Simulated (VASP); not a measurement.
Wanted: the native input for a VASP 6.6.1 run.

```yaml
Task: single point
Functional: PBE
Potentials_or_basis: VASP PAW PBE potentials, release 64 (V_sv)
Cutoff: 520 eV
k_mesh: 10 × 10 × 10
Occupations: fermi-dirac, width 0.08 eV
Spin: collinear spin, ferromagnetic start
Starting_moments: "[1.5, 1.5] μB"
Dipole_correction: no
Further_INCAR_settings: ALGO = Normal; EDIFF = 1e-06; NBANDS = 24
```

The structure of V lies in POSCAR:

```
V
1.0
    0.0000000000      2.6871381687      2.6871381687
    2.6871381687      0.0000000000      2.6871381687
    2.6871381687      2.6871381687      0.0000000000
V
2
Direct
    0.0000000000      0.0000000000      0.0000000000
    0.2500000000      0.2500000000      0.2500000000
```

This cell differs from its parent crystal: volume scaled by 0.95.

These files were run (other wordings do the same):

INCAR

```
SYSTEM = V
  ALGO = Normal
  EDIFF = 1E-6
  ENCUT = 520
  GGA = PE
  ISIF = 2
  ISMEAR = -1
  ISPIN = 2
  LASPH = .TRUE.
  LCHARG = .TRUE.
  LELF = .TRUE.
  LMAXMIX = 4
  LORBIT = 11
  LREAL = .FALSE.
  LVHAR = .TRUE.
  LWAVE = .FALSE.
  MAGMOM = 1.5 1.5
  NBANDS = 24
  NELM = 150
  PREC = Accurate
  SIGMA = 0.08
```

KPOINTS

```
k-points
0
G
  10 10 10
  0 0 0
```

Potentials or basis: VASP PAW PBE potentials, release 64 (V_sv).

Run with:

```console
$ cat potpaw_PBE.64/V_sv/POTCAR > POTCAR
$ mpirun -np 1 vasp_std > vasp.out
```

It gave:

The pressure is 3.7 GPa and the net moment is 3.62 μB per cell. The site moments are V +1.67 μB and the valence electrons inside the program's atomic spheres are V 11.72.

It took 41 s on 1 thread of Intel(R) Xeon(R) 6975P-C (Granite Rapids) (shared host), peak memory 0.2 GiB.
